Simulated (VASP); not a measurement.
# La4HfO (P4/mmm) in VASP: notebook

Runs on La4HfO. Level: PBE. Tasks: single point, relaxation of cell and atoms.

All numbers are computed with VASP 6.6.1; they aren't measurements. Logs are shortened: lines on timing, memory, paths and dates and some standing lists are left out, and cuts for length are marked.

### 1 The cell of the first run

The structure is tetragonal, space group P4/mmm (No. 123). The conventional cell has a = 4.940 Å, b = 4.940 Å, c = 7.064 Å, α = 90.00°, β = 90.00°, γ = 90.00°. Within 4.0 Å of La (site symmetry 2mm) lie 2 O at 2.93 Å and 6 La at 3.14 to 3.92 Å and 2 Hf at 3.15 Å. Hf (site symmetry 4/mmm) has 8 La at 3.15 Å within 4.1 Å. Within 3.9 Å of O (site symmetry 4/mmm) lie 8 La at 2.93 Å.

The cell was generated, and may not be a known phase.

### 2 Single point, PBE

Contents of INCAR:

```
  PREC = Accurate
  ENCUT = 520
  EDIFF = 1E-6
  ISMEAR = 0
  SIGMA = 0.1
  LREAL = F
  LASPH = T
  NELM = 100
  ALGO = Normal
  ISIF = 2
  LWAVE = F
  LCHARG = F
  GGA = PE
  NBANDS = 39
```

Contents of KPOINTS:

```
Automatic mesh
0
Gamma
  4 4 4
```

Contents of POSCAR:

```
La4HfO
1.0
    4.9400825467      0.0000000000      0.0000000000
    0.0000000000      4.9400825467      0.0000000000
    0.0000000000      0.0000000000      7.0638094281
La Hf O
4 1 1
Direct
    0.5000000000      0.0000000000      0.7224957829
    0.0000000000      0.5000000000      0.2775042171
    0.5000000000      0.0000000000      0.2775042171
    0.0000000000      0.5000000000      0.7224957829
    0.0000000000      0.0000000000      0.0000000000
    0.5000000000      0.5000000000      0.5000000000
```

Potentials or basis: VASP PAW PBE potentials, release 64 (La, Hf_pv, O).

Started as:

```sh
$ cat potpaw_PBE.64/La/POTCAR potpaw_PBE.64/Hf_pv/POTCAR potpaw_PBE.64/O/POTCAR > POTCAR
$ mpirun -np 1 vasp_std > vasp.out
```

OUTCAR:

```text
PREC = Accurate
   ENCUT = 520
   EDIFF = 1E-6
   ISMEAR = 0
   LREAL = F
   LASPH = T
   NELM = 100
   ISIF = 2
   GGA = PE

 ion  position               nearest neighbor table
   1  0.500  0.000  0.722-   3 3.14   5 3.15   5 3.15   4 3.49   4 3.49   4 3.49   4 3.49
   2  0.000  0.500  0.278-   4 3.14   5 3.15   5 3.15   3 3.49   3 3.49   3 3.49   3 3.49
   3  0.500  0.000  0.278-   1 3.14   5 3.15   5 3.15   2 3.49   2 3.49   2 3.49   2 3.49
   4  0.000  0.500  0.722-   2 3.14   5 3.15   5 3.15   1 3.49   1 3.49   1 3.49   1 3.49
   5  0.000  0.000  0.000-   1 3.15   2 3.15   3 3.15   4 3.15   2 3.15   4 3.15   1 3.15   3 3.15

   6  0.500  0.500  0.500-

  LATTYP: Found a simple tetragonal cell.
 ALAT       =     4.9400825467
 C/A-ratio  =     1.4298970435

  Lattice vectors:

 A1 = (   4.9400825467,   0.0000000000,   0.0000000000)
 A2 = (   0.0000000000,   4.9400825467,   0.0000000000)
 A3 = (   0.0000000000,   0.0000000000,   7.0638094281)

Analysis of symmetry for initial positions (statically):
=====================================================================
 Subroutine PRICEL returns:
 Original cell was already a primitive cell.

 Routine SETGRP: Setting up the symmetry group for a
 simple tetragonal supercell.

 Subroutine GETGRP returns: Found 16 space group operations
 (whereof 16 operations were pure point group operations)
 out of a pool of 16 trial point group operations.

The static configuration has the point symmetry D_4h.

Analysis of symmetry for dynamics (positions and initial velocities):
=====================================================================
 Subroutine PRICEL returns:
 Original cell was already a primitive cell.

 Routine SETGRP: Setting up the symmetry group for a
 simple tetragonal supercell.

 Subroutine GETGRP returns: Found 16 space group operations
 (whereof 16 operations were pure point group operations)
 out of a pool of 16 trial point group operations.

The dynamic configuration has the point symmetry D_4h.

 Subroutine INISYM returns: Found 16 space group operations
 (whereof 16 operations are pure point group operations),
 and found     1 'primitive' translations

----------------------------------------------------------------------------------------

                                     Primitive cell

  volume of cell :     172.3881

  direct lattice vectors                    reciprocal lattice vectors
     4.940082547  0.000000000  0.000000000     0.202425767  0.000000000  0.000000000
     0.000000000  4.940082547  0.000000000     0.000000000  0.202425767  0.000000000
     0.000000000  0.000000000  7.063809428     0.000000000  0.000000000  0.141566673

  length of vectors
     4.940082547  4.940082547  7.063809428     0.202425767  0.202425767  0.141566673

  position of ions in fractional coordinates (direct lattice)
     0.500000000  0.000000000  0.722495783
     0.000000000  0.500000000  0.277504217
     0.500000000  0.000000000  0.277504217
     0.000000000  0.500000000  0.722495783
     0.000000000  0.000000000  0.000000000
     0.500000000  0.500000000  0.500000000

  ion indices of the primitive-cell ions
   primitive index   ion index
                 1           1
                 2           2
                 3           3
                 4           4
                 5           5
                 6           6

----------------------------------------------------------------------------------------

 KPOINTS: Automatic mesh

Automatic generation of k-mesh.
 Grid dimensions read from file:
 generate k-points for:    4    4    4

 Generating k-lattice:

  Cartesian coordinates                     Fractional coordinates (reciprocal lattice)
     0.050606442  0.000000000  0.000000000     0.250000000  0.000000000  0.000000000
     0.000000000  0.050606442  0.000000000     0.000000000  0.250000000  0.000000000
     0.000000000  0.000000000  0.035391668     0.000000000  0.000000000  0.250000000

  Length of vectors
     0.050606442  0.050606442  0.035391668

  Shift w.r.t. Gamma in fractional coordinates (k-lattice)
     0.000000000  0.000000000  0.000000000

 Subroutine IBZKPT returns following result:
 ===========================================

 Found     18 irreducible k-points:

 Following reciprocal coordinates:
            Coordinates               Weight
  0.000000  0.000000  0.000000      1.000000
  0.250000  0.000000  0.000000      4.000000
  0.500000  0.000000  0.000000      2.000000
  0.250000  0.250000  0.000000      4.000000
  0.500000  0.250000  0.000000      4.000000
  0.500000  0.500000  0.000000      1.000000
[... 10 lines left out ...]
  0.500000  0.250000  0.500000      4.000000
  0.500000  0.500000  0.500000      1.000000
   k-points           NKPTS =     18   k-points in BZ     NKDIM =     18   number of bands    NBANDS=     39
   number of dos      NEDOS =    301   number of ions     NIONS =      6
   total plane-waves  NPLWV =  86400
   dimension x,y,z NGX =    40 NGY =   40 NGZ =   54
   dimension x,y,z NGXF=    80 NGYF=   80 NGZF=  108
   ions per type =               4   1   1
   NGX,Y,Z   is equivalent  to a cutoff of  13.46, 13.46, 12.71 a.u.
   NGXF,Y,Z  is equivalent  to a cutoff of  26.92, 26.92, 25.42 a.u.
 SYSTEM =  unknown system
   PREC   = accura    normal or accurate (medium, high low for compatibility)
   ISTART =      0    job   : 0-new  1-cont  2-samecut
   ICHARG =      2    charge: 1-file 2-atom 10-const
   ISPIN  =      1    spin polarized calculation?
   LNONCOLLINEAR =      F non collinear calculations
   LSORBIT =      F    spin-orbit coupling
   LASPH  =      T    aspherical Exc in radial PAW
   ENCUT  =  520.0 eV  38.22 Ry    6.18 a.u.   9.19  9.19 13.13*2*pi/ulx,y,z
   NELM   =    100;   NELMIN=  2; NELMDL= -5     # of ELM steps
   EDIFF  = 0.1E-05   stopping-criterion for ELM
   LREAL  =      F    real-space projection
[... 7 lines left out ...]
   TEBEG  =    0.0;   TEEND  =   0.0 temperature during run
   PSTRESS=    0.0 pullay stress
   NELECT =      60.0000    total number of electrons
   NUPDOWN=      -1.0000    fix difference up-down
   EMIN   =  10.00;   EMAX   =-10.00  energy-range for DOS
   EFERMI =   0.00;   METHOD = LEGACY
   ISMEAR =     0;   SIGMA  =   0.10  broadening in eV -4-tet -1-fermi 0-gaus
   EFERMI_NEDOS =   21; number of points for ismear=-14 and -15
   IALGO  =     38    algorithm
   IMIX   =      4    mixing-type and parameters
     AMIX     =   0.40;   BMIX     =  1.00
     AMIX_MAG =   1.60;   BMIX_MAG =  1.00
  volume/ion in A,a.u.               =      28.73       193.89
  Fermi-wavevector in a.u.,A,eV,Ry     =   1.151568  2.176147 18.042795  1.326108
  Thomas-Fermi vector in A             =   2.288224
   LORBIT       =      0    0 simple, 1 ext, 2 COOP (PROOUT), +10 PAW based schemes
   GGA     = PE    functional components
   LHFCALC =     F    Hartree Fock is set to
   AEXX    =    0.0000 exact exchange contribution
   IVDW    =     0    specifies the selected vdW correction
   LEPSILON=     F    determine dielectric tensor
   LRPA    =     F    only Hartree local field effects (RPA)
 non-spin polarized calculation
 Gauss-broadening in eV      SIGMA  =   0.10
  energy-cutoff  :      520.00
  volume of cell :      172.39
 maximum number of plane-waves:      4668
 NGX is ok and might be reduce to    40

 number of electron      60.0000000 magnetization

 Free energy of the ion-electron system (eV)
  ---------------------------------------------------
  ext. energy  EPLUGINS =         0.00000000
  ---------------------------------------------------
  free energy    TOTEN  =       -35.33187248 eV

  energy without entropy =      -35.28632019  energy(sigma->0) =      -35.30909633

 E-fermi :   7.4915     XC(G=0):  -9.9001

 val. band max:        7.4735486329   @ k =   0.5000   0.5000   0.5000
 cond. band min:       7.4986104673   @ k =   0.2500   0.0000   0.5000
 fundamental gap:      0.0250618344
 Fermi energy:         7.4914916835

 k-point     1 :       0.0000    0.0000    0.0000
  band No.  band energies     occupation
      1     -25.3818      2.00000
      2     -25.1700      2.00000
      3     -25.0912      2.00000
      4     -24.8675      2.00000
      5     -22.8036      2.00000
      6     -22.8036      2.00000
[... 31 lines left out ...]
     38       9.2205      0.00000
     39       9.2323      0.00000

 k-point     2 :       0.2500    0.0000    0.0000
  band No.  band energies     occupation
      1     -25.3434      2.00000
      2     -25.1383      2.00000
      3     -25.1239      2.00000
      4     -24.9095      2.00000
      5     -22.8034      2.00000
      6     -22.7923      2.00000
[... 31 lines left out ...]
     38       9.0399      0.00000
     39       9.2870      0.00000

 k-point     3 :       0.5000    0.0000    0.0000
  band No.  band energies     occupation
      1     -25.2543      2.00000
      2     -25.2361      2.00000
      3     -25.0207      2.00000
      4     -25.0086      2.00000
      5     -22.8033      2.00000
      6     -22.7812      2.00000
[... 31 lines left out ...]
     38       9.0861      0.00000
     39       9.2412      0.00000

 k-point     4 :       0.2500    0.2500    0.0000
  band No.  band energies     occupation
      1     -25.3165      2.00000
      2     -25.1720      2.00000
      3     -25.0894      2.00000
      4     -24.9374      2.00000
      5     -22.7928      2.00000
      6     -22.7916      2.00000
[... 31 lines left out ...]
     38       9.0187      0.00000
     39       9.2313      0.00000
[... 502 lines left out ...]
     38       8.9217      0.00000
     39       9.0815      0.00000

 k-point    17 :       0.5000    0.2500    0.5000
  band No.  band energies     occupation
      1     -25.2217      2.00000
      2     -25.2171      2.00000
      3     -25.0466      2.00000
      4     -25.0366      2.00000
      5     -22.7900      2.00000
      6     -22.7771      2.00000
[... 31 lines left out ...]
     38       9.0381      0.00000
     39       9.0992      0.00000

 k-point    18 :       0.5000    0.5000    0.5000
  band No.  band energies     occupation
      1     -25.2149      2.00000
      2     -25.2149      2.00000
      3     -25.0450      2.00000
      4     -25.0450      2.00000
      5     -22.7769      2.00000
      6     -22.7769      2.00000
[... 31 lines left out ...]
     38       8.9788      0.00000
     39       9.2561      0.00000

------------------------ aborting loop because EDIFF is reached ----------------------------------------

  FORCE on cell =-STRESS in cart. coord.  units (eV):
  Direction    XX          YY          ZZ          XY          YZ          ZX
  --------------------------------------------------------------------------------------
  -------------------------------------------------------------------------------------
  Total        0.0212438      0.0212438      0.0700941      0.0000000      0.0000000     -0.0000000
  in kB        0.1974405      0.1974405      0.6514552      0.0000000      0.0000000     -0.0000000
  external PRESSURE =       0.3487788 kB  Pullay stress =       0.0000000 kB

 VOLUME and BASIS-vectors are now :
 -----------------------------------------------------------------------------
  energy-cutoff  :      520.00
  volume of cell :      172.39
      direct lattice vectors                 reciprocal lattice vectors
     4.940082547  0.000000000  0.000000000     0.202425767  0.000000000  0.000000000
     0.000000000  4.940082547  0.000000000     0.000000000  0.202425767  0.000000000
     0.000000000  0.000000000  7.063809428     0.000000000  0.000000000  0.141566673

 POSITION                                       TOTAL-FORCE (eV/Angst)
 -----------------------------------------------------------------------------------
      2.47004      0.00000      5.10357        -0.000000     -0.000000      0.006629
      0.00000      2.47004      1.96024        -0.000000      0.000000     -0.006629
      2.47004      0.00000      1.96024         0.000000     -0.000000     -0.006629
      0.00000      2.47004      5.10357         0.000000      0.000000      0.006629
      0.00000      0.00000      0.00000         0.000000      0.000000      0.000000
      2.47004      2.47004      3.53190         0.000000      0.000000      0.000000
 -----------------------------------------------------------------------------------
    total drift:                                0.000000      0.000000      0.000000

  FREE ENERGIE OF THE ION-ELECTRON SYSTEM (eV)
  ---------------------------------------------------
  free  energy   TOTEN  =       -35.3318724845 eV

  energy  without entropy=      -35.2863201852  energy(sigma->0) =      -35.30909633
```

It took 2 min on 1 thread of AMD EPYC 9R45 (Zen 5), shared host; peak memory 0.33 GiB.

Results:

- Free energy: -35.3319 eV
- Pressure: 0.0 GPa
- Largest force: 0.007 eV/Å
- Band gap on the k mesh: zero (bands 30 and 31 overlap by 0.30 eV)

Forces on the atoms (eV/Å):
```
La   0.000  0.000  0.007
La   0.000  0.000 -0.007
La   0.000  0.000 -0.007
La   0.000  0.000  0.007
Hf   0.000  0.000  0.000
O    0.000  0.000  0.000
```

Caveat: spin-orbit coupling is left out, which moves the levels of the heavy elements.

### 3 Single point, PBE

This run uses another cell than the first one, of 22.35 Å³/atom.

Contents of INCAR:

```
ALGO = Normal
EDIFF = 1E-6
ENCUT = 520
GGA = PE
ISIF = 2
ISMEAR = 0
LASPH = True
LCHARG = True
LELF = True
LREAL = False
LVHAR = True
LWAVE = False
NBANDS = 39
NELM = 100
PREC = Accurate
SIGMA = 0.1
```

Contents of KPOINTS:

```
k-points
0
Gamma
  4 4 4
```

Contents of POSCAR:

```
La4HfO
1.0
    4.5582775700      0.0000000000      0.0000000000
    0.0000000000      4.5582775700      0.0000000000
    0.0000000000      0.0000000000      6.4528225500
La Hf O
4 1 1
Direct
    0.5000000000      0.0000000000      0.7464669900
    0.0000000000      0.5000000000      0.2535330100
    0.5000000000      0.0000000000      0.2535330100
    0.0000000000      0.5000000000      0.7464669900
    0.0000000000      0.0000000000      0.0000000000
    0.5000000000      0.5000000000      0.5000000000
```

Potentials or basis: VASP PAW PBE potentials, release 64 (La, Hf_pv, O).

Started as:

```sh
$ cat potpaw_PBE.64/La/POTCAR potpaw_PBE.64/Hf_pv/POTCAR potpaw_PBE.64/O/POTCAR > POTCAR
$ mpirun -np 1 vasp_std > vasp.out
```

It took 84 s on 1 thread of AMD EPYC 9R45 (Zen 5), shared host; peak memory 0.26 GiB.

The run converged. Its results:

- Free energy: -33.0960 eV
- Pressure: 17.9 GPa
- Largest force: 1.675 eV/Å
- Band gap on the k mesh: zero (bands 30 and 31 overlap by 0.21 eV)

Forces in eV/Å, atoms in the order of the input:
```
La   0.000  0.000 -1.675
La   0.000  0.000  1.675
La   0.000  0.000  1.675
La   0.000  0.000 -1.675
Hf   0.000  0.000  0.000
O    0.000  0.000  0.000
```

Stress tensor (GPa, compression positive):
```
19.46  0.00  0.00
 0.00 19.46  0.00
 0.00  0.00 14.71
```

Levels at points of the mesh, in eV from the Fermi level:
```csv
k point,band 27,band 28,band 29,band 30,band 31,band 32,band 33,band 34
"(0.00, 0.00, 0.00)",-1.27,-0.77,-0.71,-0.53,0.23,0.23,0.55,0.55
"(0.50, 0.00, 0.00)",-1.07,-0.89,-0.26,-0.23,0.12,0.50,1.15,1.44
"(0.50, 0.50, 0.00)",-1.08,-0.53,-0.53,-0.26,0.10,0.55,0.55,1.30
"(0.00, 0.00, 0.50)",-1.06,-0.63,-0.17,-0.02,-0.02,0.28,0.37,0.37
"(0.50, 0.00, 0.50)",-0.64,-0.57,-0.52,-0.51,0.45,1.22,1.29,1.59
"(0.50, 0.50, 0.50)",-1.13,-1.13,-0.06,-0.01,-0.01,0.52,0.90,1.40
```

Caveat: the cell stands under pressure; spin-orbit coupling is left out, which moves the levels of the heavy elements; forces of over 1 eV/Å act on the atoms, so gaps and moduli don't describe the material at rest.

[end of part 1 of 2]

The gap in the log of VASP goes by the Fermi energy; the results here count the filled bands.